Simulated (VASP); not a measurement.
Input of a VASP 6.6.1 run:

The input POSCAR:

```
Li2O
1.0
    0.0000000000      2.2860093092      2.2860093092
    2.2860093092      0.0000000000      2.2860093092
    2.2860093092      2.2860093092      0.0000000000
Li O
2 1
Direct
    0.2500000000      0.2500000000      0.2500000000
    0.7500000000      0.7500000000      0.7500000000
    0.0000000000      0.0000000000      0.0000000000
```

File INCAR.step1:

```
SYSTEM = Li2O
ALGO = Normal
EDIFF = 1E-5
ENCUT = 830
GGA = PE
GGA_COMPAT = .False.
ISMEAR = 0
LASPH = .True.
LCHARG = .False.
LREAL = .False.
LWAVE = .True.
NBANDS = 13
NELM = 120
PREC = Accurate
SIGMA = 0.01
```

The input INCAR.step2:

```
SYSTEM = Li2O
ALGO = Normal
EDIFF = 1E-6
ENCUT = 830
GGA_COMPAT = .False.
ISIF = 2
ISMEAR = 0
ISTART = 1
LASPH = .True.
LCHARG = .False.
LMIXTAU = .True.
LREAL = .False.
LWAVE = .False.
METAGGA = R2SCAN
NBANDS = 13
NELM = 120
PREC = Accurate
SIGMA = 0.01
```

The input KPOINTS:

```
k-points
0
Gamma
  8 8 8
  0 0 0
```

Potentials or basis: VASP PAW PBE potentials, release 64 (Li_sv, O).

Command:

```console
$ cat potpaw_PBE.64/Li_sv/POTCAR potpaw_PBE.64/O/POTCAR > POTCAR
$ cp INCAR.step1 INCAR
$ mpirun -np 1 vasp_std > vasp.out
$ cp INCAR.step2 INCAR
$ mpirun -np 1 vasp_std > vasp.out
```

Task: Predict the pressure.

Result: 0.3 GPa.

Task: Estimate the band gap on the k mesh.

Result: 5.73 eV (least direct gap 6.35 eV).

Caveat: the PAW data sets were made with another functional, which shifts forces and pressure a little. r2SCAN opens gaps a little over a GGA but as a rule still falls short of measured ones.

Timing: the r2SCAN single point behind this (3 atoms in its input) took 88 s of wall time on one MPI rank of Intel Xeon Platinum 8259CL (Skylake/Cascade Lake). The host was shared with other jobs, which can slow a run.
